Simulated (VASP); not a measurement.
Here is a VASP 6.6.1 calculation.

File INCAR:

```
SYSTEM = SnSe
  ALGO = Normal
  EDIFF = 1E-6
  ENCUT = 520
  GGA = PS
  ISIF = 2
  ISMEAR = 0
  LASPH = .TRUE.
  LCHARG = .FALSE.
  LREAL = .FALSE.
  LWAVE = .FALSE.
  NBANDS = 50
  NELM = 80
  PREC = Accurate
  SIGMA = 0.02
```

The input KPOINTS:

```
k-points
0
G
  4 8 8
  0 0 0
```

POSCAR

```
SnSe
1.0
   11.4816168720      0.0000000000      0.0000000000
    0.0000000000      4.1675106229      0.0000000000
    0.0000000000      0.0000000000      4.3863231554
Sn Se
4 4
Direct
    0.1176252655      0.2500000000      0.0953416092
    0.3823747345      0.7500000000      0.5953416092
    0.6176252655      0.2500000000      0.4046583908
    0.8823747345      0.7500000000      0.9046583908
    0.3569825009      0.2500000000      0.0230334017
    0.1430174991      0.7500000000      0.5230334017
    0.8569825009      0.2500000000      0.4769665983
    0.6430174991      0.7500000000      0.9769665983
```

Potentials or basis: VASP PAW PBE potentials, release 64 (Sn_d, Se).

Launch:

```console
$ cat potpaw_PBE.64/Sn_d/POTCAR potpaw_PBE.64/Se/POTCAR > POTCAR
$ mpirun -np 1 vasp_std > vasp.out
```

**Question.** Estimate the pressure.

**Answer.** -0.7 GPa.

**Question.** What does it give for the band gap on the k mesh?

**Answer.** 0.51 eV (least direct gap 0.77 eV).

**Question.** What does it give for the largest force?

**Answer.** 0.060 eV/Å.

Forces on the atoms (eV/Å):
```
Sn   0.050  0.000  0.034
Sn  -0.050  0.000  0.034
Sn   0.050  0.000 -0.034
Sn  -0.050  0.000 -0.034
Se  -0.018  0.000 -0.028
Se   0.018  0.000 -0.028
Se  -0.018  0.000  0.028
Se   0.018  0.000  0.028
```

Caveat: semilocal functionals underestimate gaps, and a narrow one can read as zero; the PAW data sets were made with another functional, which shifts forces and pressure a little; spin-orbit coupling is left out, which moves the levels of the heavy elements.

**What was measured.**

“Linear dichroism of the optical properties of SnS and SnSe van der Waals crystals”, 2024, arxiv:2409.17412 reports, for a bulk crystal of SnSe at 300 K: band gap 0.89 eV (indirect).

Against the measured gap of SnSe, 0.89 eV (indirect; 300 K; “Linear dichroism of the optical properties of SnS and SnSe van der Waals crystals”, 2024, arxiv:2409.17412), the calculated 0.51 eV is off by -0.38 eV. 2 values of this kind are on record (0.89 to 0.99 eV); this one was drawn at random. Spin-orbit coupling on Se, Sn is left out. The value is that of PBEsol on a finite k mesh, which can miss the band edges, without temperature or zero-point motion. Semilocal functionals fall short of measured gaps as a rule.

Time and hardware: the PBEsol single point behind this (8 atoms in its input) took 15 min of wall time on one MPI rank of virtual AMD Turin. The host was shared with other jobs.
